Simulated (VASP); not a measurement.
# AcCl (R-3m) in VASP: further runs

AcCl is run at these levels: PBEsol; tasks: single point, relaxation of shape and atoms at fixed volume.

All numbers are computed with VASP 6.6.1; they aren't measurements. Logs are shortened: lines on timing, memory, paths and dates and some standing lists are left out, and cuts for length are marked.

### 1 The cell of the first run

The structure is trigonal, space group R-3m (No. 166). Conventional cell: a = 4.411 Å, b = 4.411 Å, c = 29.671 Å, α = 90.00°, β = 90.00°, γ = 120.00°. Ac (site symmetry 3m) has 3 Cl at 3.13 Å and 3 Ac at 4.11 Å within 4.2 Å. Within 4.1 Å of Cl (site symmetry 3m) lie 3 Ac at 3.13 Å and 3 Cl at 3.95 Å.

### 2 Single point, PBEsol

Contents of INCAR:

```
SYSTEM = AcCl
PREC = Accurate ; ENCUT = 520
EDIFF = 1E-6 ; ISMEAR = 0
SIGMA = 0.05 ; LREAL = .FALSE.
LASPH = .TRUE. ; NELM = 100
ALGO = Normal ; ISIF = 2
LWAVE = .FALSE. ; LCHARG = .FALSE.
GGA = PS ; NBANDS = 26
```

Contents of KPOINTS:

```
Automatic mesh
0
G
  6 6 6
  0 0 0
```

Contents of POSCAR:

```
AcCl
1.0
    2.2055605523      1.2733809786      9.8904181435
   -2.2055605523      1.2733809786      9.8904181435
    0.0000000000     -2.5467619571      9.8904181435
Ac Cl
2 2
Direct
    0.2210100000      0.2210100000      0.2210100000
    0.7789900000      0.7789900000      0.7789900000
    0.3843000000      0.3843000000      0.3843000000
    0.6157000000      0.6157000000      0.6157000000
```

Potentials or basis: VASP PAW PBE potentials, release 64 (Ac, Cl).

Started as:

```console
$ cat potpaw_PBE.64/Ac/POTCAR potpaw_PBE.64/Cl/POTCAR > POTCAR
$ mpirun -np 1 vasp_std > vasp.out
```

OUTCAR:

```text
SYSTEM = AcCl
   PREC = Accurate
   ENCUT = 520
   EDIFF = 1E-6
   ISMEAR = 0
   LREAL = .FALSE.
   LASPH = .TRUE.
   NELM = 100
   ISIF = 2
   GGA = PS

 ion  position               nearest neighbor table
   1  0.221  0.221  0.221-   4 3.13   4 3.13   4 3.13
   2  0.779  0.779  0.779-   3 3.13   3 3.13   3 3.13
   3  0.384  0.384  0.384-   2 3.13   2 3.13   2 3.13
   4  0.616  0.616  0.616-   1 3.13   1 3.13   1 3.13

  LATTYP: Found a trigonal (rhomboedric) cell.
 ALAT       =    10.2130488846
 COS(alpha) =     0.9067267423

  Lattice vectors:

 A1 = (   2.2055605523,   1.2733809786,   9.8904181435)
 A2 = (  -2.2055605523,   1.2733809786,   9.8904181435)
 A3 = (   0.0000000000,  -2.5467619571,   9.8904181435)

Analysis of symmetry for initial positions (statically):
=====================================================================
 Subroutine PRICEL returns:
 Original cell was already a primitive cell.

 Routine SETGRP: Setting up the symmetry group for a
 trigonal (rhombohedral) supercell.

 Subroutine GETGRP returns: Found 12 space group operations
 (whereof 12 operations were pure point group operations)
 out of a pool of 12 trial point group operations.

The static configuration has the point symmetry D_3d.

Analysis of symmetry for dynamics (positions and initial velocities):
=====================================================================
 Subroutine PRICEL returns:
 Original cell was already a primitive cell.

 Routine SETGRP: Setting up the symmetry group for a
 trigonal (rhombohedral) supercell.

 Subroutine GETGRP returns: Found 12 space group operations
 (whereof 12 operations were pure point group operations)
 out of a pool of 12 trial point group operations.

The dynamic configuration has the point symmetry D_3d.

 Subroutine INISYM returns: Found 12 space group operations
 (whereof 12 operations are pure point group operations),
 and found     1 'primitive' translations

----------------------------------------------------------------------------------------

                                     Primitive cell

  volume of cell :     166.6646

  direct lattice vectors                    reciprocal lattice vectors
     2.205560552  1.273380979  9.890418143     0.226699738  0.130885155  0.033702653
    -2.205560552  1.273380979  9.890418143    -0.226699738  0.130885155  0.033702653
     0.000000000 -2.546761957  9.890418143     0.000000000 -0.261770310  0.033702653

  length of vectors
    10.213048885 10.213048885 10.213048885     0.263930983  0.263930983  0.263930983

  position of ions in fractional coordinates (direct lattice)
     0.221010000  0.221010000  0.221010000
     0.778990000  0.778990000  0.778990000
     0.384300000  0.384300000  0.384300000
     0.615700000  0.615700000  0.615700000

  ion indices of the primitive-cell ions
   primitive index   ion index
                 1           1
                 2           2
                 3           3
                 4           4

----------------------------------------------------------------------------------------

 KPOINTS: Automatic mesh

Automatic generation of k-mesh.
 Grid dimensions read from file:
 generate k-points for:    6    6    6

 Generating k-lattice:

  Cartesian coordinates                     Fractional coordinates (reciprocal lattice)
     0.037783290  0.021814192  0.005617109     0.166666667 -0.000000000  0.000000000
    -0.037783290  0.021814192  0.005617109    -0.000000000  0.166666667  0.000000000
     0.000000000 -0.043628385  0.005617109    -0.000000000 -0.000000000  0.166666667

  Length of vectors
     0.043988497  0.043988497  0.043988497

  Shift w.r.t. Gamma in fractional coordinates (k-lattice)
     0.000000000  0.000000000  0.000000000

 Subroutine IBZKPT returns following result:
 ===========================================

 Found     32 irreducible k-points:

 Following reciprocal coordinates:
            Coordinates               Weight
  0.000000  0.000000  0.000000      1.000000
  0.166667 -0.000000 -0.000000      6.000000
  0.333333  0.000000 -0.000000      6.000000
  0.500000  0.000000  0.000000      3.000000
  0.166667  0.166667  0.000000      6.000000
  0.333333  0.166667  0.000000     12.000000
[... 16 lines left out ...]
  0.500000  0.500000  0.166667      6.000000
 -0.333333  0.500000  0.166667     12.000000
 [... further k-points ...]
   k-points           NKPTS =     32   k-points in BZ     NKDIM =     32   number of bands    NBANDS=     26
   number of dos      NEDOS =    301   number of ions     NIONS =      4
   total plane-waves  NPLWV = 512000
   dimension x,y,z NGX =    80 NGY =   80 NGZ =   80
   dimension x,y,z NGXF=   160 NGYF=  160 NGZF=  160
   ions per type =               2   2
   NGX,Y,Z   is equivalent  to a cutoff of  13.02, 13.02, 13.02 a.u.
   NGXF,Y,Z  is equivalent  to a cutoff of  26.04, 26.04, 26.04 a.u.
 SYSTEM =  AcCl
   PREC   = accura    normal or accurate (medium, high low for compatibility)
   ISTART =      0    job   : 0-new  1-cont  2-samecut
   ICHARG =      2    charge: 1-file 2-atom 10-const
   ISPIN  =      1    spin polarized calculation?
   LNONCOLLINEAR =      F non collinear calculations
   LSORBIT =      F    spin-orbit coupling
   LASPH  =      T    aspherical Exc in radial PAW
   ENCUT  =  520.0 eV  38.22 Ry    6.18 a.u.  18.99 18.99 18.99*2*pi/ulx,y,z
   NELM   =    100;   NELMIN=  2; NELMDL= -5     # of ELM steps
   EDIFF  = 0.1E-05   stopping-criterion for ELM
   LREAL  =      F    real-space projection
   EDIFFG = 0.1E-04   stopping-criterion for IOM
   NSW    =      0    number of steps for IOM
   IBRION =     -1    ionic relax: 0-MD 1-quasi-New 2-CG
   NFREE  =      0    steps in history (QN), initial steepest desc. (CG)
   ISIF   =      2    stress and relaxation
   ISYM   =      2    0-nonsym 1-usesym 2-fastsym
   POTIM  = 0.5000    time-step for ionic-motion
   TEBEG  =    0.0;   TEEND  =   0.0 temperature during run
   PSTRESS=    0.0 pullay stress
   NELECT =      36.0000    total number of electrons
   NUPDOWN=      -1.0000    fix difference up-down
   EMIN   =  10.00;   EMAX   =-10.00  energy-range for DOS
[... 5 lines left out ...]
     AMIX     =   0.40;   BMIX     =  1.00
     AMIX_MAG =   1.60;   BMIX_MAG =  1.00
  volume/ion in A,a.u.               =      41.67       281.18
  Fermi-wavevector in a.u.,A,eV,Ry     =   0.982263  1.856208 13.127461  0.964841
  Thomas-Fermi vector in A             =   2.113333
   LORBIT       =      0    0 simple, 1 ext, 2 COOP (PROOUT), +10 PAW based schemes
   GGA     = PS    functional components
   LHFCALC =     F    Hartree Fock is set to
   AEXX    =    0.0000 exact exchange contribution
   IVDW    =     0    specifies the selected vdW correction
   LEPSILON=     F    determine dielectric tensor
   LRPA    =     F    only Hartree local field effects (RPA)
 non-spin polarized calculation
 Gauss-broadening in eV      SIGMA  =   0.05
  energy-cutoff  :      520.00
  volume of cell :      166.66
 maximum number of plane-waves:      4519
 NGX is ok and might be reduce to    80
   NGX = 37   NGY = 37   NGZ = 37

 number of electron      36.0000000 magnetization

 Free energy of the ion-electron system (eV)
  ---------------------------------------------------
  ext. energy  EPLUGINS =         0.00000000
  ---------------------------------------------------
  free energy    TOTEN  =       -18.32944456 eV

  energy without entropy =      -18.32335858  energy(sigma->0) =      -18.32640157

 E-fermi :   3.7830     XC(G=0):  -8.2464

 val. band max:        3.6699722201   @ k =  -0.3333   0.5000   0.3333
 cond. band min:       3.8008586757   @ k =  -0.1667   0.5000   0.1667
 fundamental gap:      0.1308864556
 Fermi energy:         3.7829785356

 k-point     1 :       0.0000    0.0000    0.0000
  band No.  band energies     occupation
      1     -32.2690      2.00000
      2     -32.2399      2.00000
      3     -12.9629      2.00000
      4     -12.7638      2.00000
      5     -11.7604      2.00000
      6     -11.7604      2.00000
[... 18 lines left out ...]
     25       6.3303      0.00000
     26       6.3347      0.00000

 k-point     2 :       0.1667   -0.0000   -0.0000
  band No.  band energies     occupation
      1     -32.2632      2.00000
      2     -32.2375      2.00000
      3     -12.9131      2.00000
      4     -12.7946      2.00000
      5     -11.9744      2.00000
      6     -11.7944      2.00000
[... 18 lines left out ...]
     25       6.5020      0.00000
     26       6.5591      0.00000

 k-point     3 :       0.3333    0.0000   -0.0000
  band No.  band energies     occupation
      1     -32.2505      2.00000
      2     -32.2337      2.00000
      3     -12.8868      2.00000
      4     -12.8512      2.00000
      5     -12.1412      2.00000
      6     -11.8582      2.00000
[... 18 lines left out ...]
     25       6.7939      0.00000
     26       7.1603      0.00000

 k-point     4 :       0.5000    0.0000    0.0000
  band No.  band energies     occupation
      1     -32.2428      2.00000
      2     -32.2332      2.00000
      3     -12.9061      2.00000
      4     -12.9050      2.00000
      5     -12.0058      2.00000
      6     -11.9297      2.00000
[... 18 lines left out ...]
     25       7.6110      0.00000
     26       7.6232      0.00000
[... 496 lines left out ...]
      1     -32.2428      2.00000
      2     -32.2331      2.00000
      3     -12.8986      2.00000
      4     -12.8581      2.00000
      5     -12.1018      2.00000
      6     -11.9651      2.00000
[... 18 lines left out ...]
     25       7.4537      0.00000
     26       7.6177      0.00000

 k-point    23 :       0.5000    0.5000    0.1667
  band No.  band energies     occupation
      1     -32.2505      2.00000
      2     -32.2337      2.00000
      3     -12.9174      2.00000
      4     -12.8177      2.00000
      5     -12.1387      2.00000
      6     -11.8583      2.00000
[... 18 lines left out ...]
     25       7.1475      0.00000
     26       7.1574      0.00000

 k-point    24 :      -0.3333    0.5000    0.1667
  band No.  band energies     occupation
      1     -32.2428      2.00000
      2     -32.2331      2.00000
      3     -12.8935      2.00000
      4     -12.8646      2.00000
      5     -12.0991      2.00000
      6     -11.9643      2.00000
[... 18 lines left out ...]
     25       7.3749      0.00000
     26       7.6195      0.00000

 [... further k-points ...]

------------------------ aborting loop because EDIFF is reached ----------------------------------------

  FORCE on cell =-STRESS in cart. coord.  units (eV):
  Direction    XX          YY          ZZ          XY          YZ          ZX
  --------------------------------------------------------------------------------------
  -------------------------------------------------------------------------------------
  Total       -3.9405446     -3.9405446     -1.9842777     -0.0000000     -0.0000000      0.0000000
  in kB      -37.8811868    -37.8811868    -19.0752297     -0.0000000     -0.0000000      0.0000000
  external PRESSURE =     -31.6125345 kB  Pullay stress =       0.0000000 kB

 VOLUME and BASIS-vectors are now :
 -----------------------------------------------------------------------------
  energy-cutoff  :      520.00
  volume of cell :      166.66
      direct lattice vectors                 reciprocal lattice vectors
     2.205560552  1.273380979  9.890418143     0.226699738  0.130885155  0.033702653
    -2.205560552  1.273380979  9.890418143    -0.226699738  0.130885155  0.033702653
     0.000000000 -2.546761957  9.890418143     0.000000000 -0.261770310  0.033702653

 POSITION                                       TOTAL-FORCE (eV/Angst)
 -----------------------------------------------------------------------------------
      0.00000      0.00000      6.55764         0.000000      0.000000      0.325311
      0.00000      0.00000     23.11361         0.000000     -0.000000     -0.325311
      0.00000      0.00000     11.40266         0.000000      0.000000      0.401978
      0.00000      0.00000     18.26859         0.000000     -0.000000     -0.401978
 -----------------------------------------------------------------------------------
    total drift:                                0.000000      0.000000     -0.000000

  FREE ENERGIE OF THE ION-ELECTRON SYSTEM (eV)
  ---------------------------------------------------
  free  energy   TOTEN  =       -18.3294445557 eV

  energy  without entropy=      -18.3233585755  energy(sigma->0) =      -18.32640157
```

Wall time 20 min (1 thread of Intel Xeon Platinum 8259CL at 2.50GHz (Skylake/Cascade Lake), shared host); peak memory 0.93 GiB.

What came out:

| Property | Result |
| --- | --- |
| Free energy | -18.3294 eV |
| Pressure | -3.2 GPa |
| Largest force | 0.402 eV/Å |
| Band gap on the k mesh | 0.01 eV |

Forces on the atoms (eV/Å):
```
Ac   0.000  0.000  0.325
Ac   0.000  0.000 -0.325
Cl   0.000  0.000  0.402
Cl   0.000  0.000 -0.402
```

Stress tensor (GPa, compression positive):
```
-3.79  0.00  0.00
 0.00 -3.79  0.00
 0.00  0.00 -1.91
```

Caveat: the cell stands under tension; the smearing spreads over this small gap; the PAW data sets were made with another functional, which shifts forces and pressure a little; spin-orbit coupling is left out, which moves the levels of the heavy elements.

(Part 1 of 2 ends here.)

The gap in the log of VASP goes by the Fermi energy; the results here count the filled bands.